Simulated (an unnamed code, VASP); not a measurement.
## Two plane-wave programs on B4Sb3P

File POSCAR:

```
B4Sb3P
1.0
    3.5825565176      0.0000000000      0.0000000000
    0.0000000000      3.5825565176      0.0000000000
    0.0000000000      0.0000000000     10.1872683521
P B Sb
1 4 3
Direct
    0.0000000000      0.0000000000      0.0000000000
    0.0000000000      0.5000000000      0.8960907975
    0.5000000000      0.0000000000      0.6313066697
    0.0000000000      0.5000000000      0.3686933303
    0.5000000000      0.0000000000      0.1039092025
    0.5000000000      0.5000000000      0.7623765677
    0.0000000000      0.0000000000      0.5000000000
    0.5000000000      0.5000000000      0.2376234323
```

The input INCAR.step1:

```
PREC = Accurate
ENCUT = 550
ISMEAR = 0
SIGMA = 0.01
LREAL = False
LASPH = True
NELM = 120
NBANDS = 26
GGA = PE
ALGO = Normal
EDIFF = 1E-5
LWAVE = True
LCHARG = False
GGA_COMPAT = False
```

File INCAR.step2:

```
PREC = Accurate
ENCUT = 550
EDIFF = 1E-6
ISMEAR = 0
SIGMA = 0.01
LREAL = False
LASPH = True
NELM = 120
ALGO = Normal
ISIF = 2
LWAVE = False
LCHARG = True
METAGGA = R2SCAN
LMIXTAU = True
LELF = True
LVHAR = True
NBANDS = 26
ISTART = 1
GGA_COMPAT = False
```

Contents of KPOINTS:

```
regular mesh
0
Gamma
  8 8 4
```

Input for the unnamed code:

```yaml
crystal:
  lattice:
    - [3.5825565176, 0.0, 0.0]
    - [0.0, 3.5825565176, 0.0]
    - [0.0, 0.0, 10.1872683521]
  atoms:
    - { symbol: P, position: [0.0, 0.0, 0.0] }
    - { symbol: B, position: [0.0, 0.5, 0.8960907975] }
    - { symbol: Sb, position: [0.5, 0.5, 0.7623765677] }
    - { symbol: B, position: [0.5, 0.0, 0.6313066697] }
    - { symbol: Sb, position: [0.0, 0.0, 0.5] }
    - { symbol: B, position: [0.0, 0.5, 0.3686933303] }
    - { symbol: Sb, position: [0.5, 0.5, 0.2376234323] }
    - { symbol: B, position: [0.5, 0.0, 0.1039092025] }
kpoints:
  mp_grid: { grid: [8, 8, 4] }
  band_path:
    path:
      - [0.0, 0.0, 0.0]
      - [0.0, 0.5, 0.0]
      - [0.5, 0.5, 0.0]
      - [0.0, 0.0, 0.5]
      - [0.0, 0.5, 0.5]
      - [0.5, 0.5, 0.5]
    npoints: 1
hamiltonian:
  xc: r2scan
scf:
  occupations: { method: fixed }
  n_extra_bands: 6
output:
  forces: true
  stress: true
  eigenvalues: true
  write_density: true
  write_potential: true
  elf: true
  volumetric_format: npy
```

Alike in both runs: task single point; functional r2SCAN; k mesh 8 × 8 × 4; no spin polarisation.

```csv
,VASP,unnamed code
version,VASP 6.6.1,unnamed code
potentials or method,"VASP PAW PBE potentials, release 64 (P, B, Sb)","plane waves, PAW"
plane-wave cutoff (eV),550,500
occupations,"gaussian, width 0.01 eV",fixed
valence electrons in the cell,32,62
```

The unnamed code gave:

| Item | Value |
| --- | --- |
| gap on the k mesh at the Fermi level (eV) | 0.28 |
| pressure (GPa) | 0.0 |
| rms of the force components (eV/Å) | 0.003 |

Which values does VASP return?

gap on the k mesh at the Fermi level (eV): 0.30; pressure (GPa): 0.4; rms of the force components (eV/Å): 0.020.

VASP's potentials were made for PBE, not for r2SCAN. VASP's potentials hold 32 valence electrons a cell and the unnamed code's 62, so a difference there can come from the potentials and not from the codes.

Spin-orbit coupling is off throughout.

How long it took:

|  | unnamed code | VASP |
| --- | --- | --- |
| wall time | 28 s | not given |
| run on | 4 threads | 1 core |
| processor | Intel Xeon at 2.5 GHz (Skylake/Cascade Lake) | Intel Xeon Platinum 8259CL (Skylake/Cascade Lake) |
| launch command | `dft run input.yaml --threads 4 --pin off --max-ram 6451MiB --backend cpu --events-out ev --progress --plain --runs-dir out` | `mpirun -np 1 vasp_std > vasp.out` |

Each run was timed once on a shared host, so it is rough. A run may also have computed things that aren't shown. The unnamed code was a development build.
